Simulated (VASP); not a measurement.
Wanted: the native input for a VASP 6.6.1 run.

- Task: single point
- Functional: r2SCAN
- Potentials or basis: VASP PAW PBE potentials, release 64 (Mg, O)
- Cutoff: 520 eV
- k mesh: 6 × 6 × 6
- Occupations: gaussian, width 0.05 eV
- Spin: no spin polarisation
- Dipole correction: no
- Further INCAR settings: ALGO = Normal; EDIFF = 1e-07; NBANDS = 26

MgO:

```xyz
8
Lattice="4.2042 0.0000 0.0000 0.0000 -4.2042 0.0000 0.0000 0.0000 -4.2042" Properties=species:S:1:pos:R:3 pbc="T T T"
Mg    0.0000    0.0000    0.0000
Mg    2.1021   -2.1021    0.0000
Mg    2.1021    0.0000   -2.1021
Mg    0.0000   -2.1021   -2.1021
O     2.0521    0.0000    0.0000
O     0.0000   -2.1021    0.0000
O     0.0000    0.0000   -2.1021
O     2.1021   -2.1021   -2.1021
```

This cell differs from its parent crystal: atom 5 (O) moved +0.050 Å towards its neighbour atom 1 (Mg) at 2.102 Å.

These files were run (other wordings do the same):

POSCAR

```
MgO
1.0
    4.2042173703      0.0000000000      0.0000000000
    0.0000000000     -4.2042173703      0.0000000000
    0.0000000000      0.0000000000     -4.2042173703
Mg O
4 4
Direct
    0.0000000000      0.0000000000      0.0000000000
    0.5000000000      0.5000000000      0.0000000000
    0.5000000000      0.0000000000      0.5000000000
    0.0000000000      0.5000000000      0.5000000000
    0.4881071801      0.0000000000      0.0000000000
    0.0000000000      0.5000000000      0.0000000000
    0.0000000000      0.0000000000      0.5000000000
    0.5000000000      0.5000000000      0.5000000000
```

INCAR.step1

```
PREC     = Accurate       # precision mode
ENCUT    = 520            # plane-wave cutoff, eV
ISMEAR   = 0              # smearing method
SIGMA    = 0.05           # smearing width, eV
LREAL    = F              # projectors in reciprocal space
LASPH    = T              # aspherical terms in the spheres
NELM     = 100            # most SCF steps
NBANDS   = 26             # bands
GGA      = PE             # functional
ALGO     = Normal         # electronic algorithm
EDIFF    = 1E-4           # SCF threshold, eV
LWAVE    = T              # write WAVECAR
LCHARG   = F              # write CHGCAR
```

INCAR.step2

```
PREC     = Accurate       # precision mode
ENCUT    = 520            # plane-wave cutoff, eV
EDIFF    = 1E-7           # SCF threshold, eV
ISMEAR   = 0              # smearing method
SIGMA    = 0.05           # smearing width, eV
LREAL    = F              # projectors in reciprocal space
LASPH    = T              # aspherical terms in the spheres
NELM     = 100            # most SCF steps
ALGO     = Normal         # electronic algorithm
ISIF     = 2              # what is computed and relaxed
LWAVE    = F              # write WAVECAR
LCHARG   = F              # write CHGCAR
METAGGA  = R2SCAN         # meta-GGA
LMIXTAU  = T            
NBANDS   = 26             # bands
ISTART   = 1
```

KPOINTS

```
regular mesh
0
Gamma
  6 6 6
```

Potentials or basis: VASP PAW PBE potentials, release 64 (Mg, O).

The run is started by

```bash
$ cat potpaw_PBE.64/Mg/POTCAR potpaw_PBE.64/O/POTCAR > POTCAR
$ cp INCAR.step1 INCAR
$ mpirun -np 1 vasp_std > vasp.out
$ cp INCAR.step2 INCAR
$ mpirun -np 1 vasp_std > vasp.out
```

It gave:

```json
{
 "Pressure": "-1.1 GPa",
 "Largest force": "0.584 eV/Å",
 "Band gap on the k mesh": "5.66 eV"
}
```

Caveat: the cell differs from its parent crystal (atom 5 (O) moved +0.050 Å towards its neighbour atom 1 (Mg) at 2.102 Å); the PAW data sets were made with another functional, which shifts forces and pressure a little.

It took 2.2 min on 1 thread of AMD EPYC 9R45 96-Core Processor (Zen 5) (shared host), peak memory 0.19 GiB.
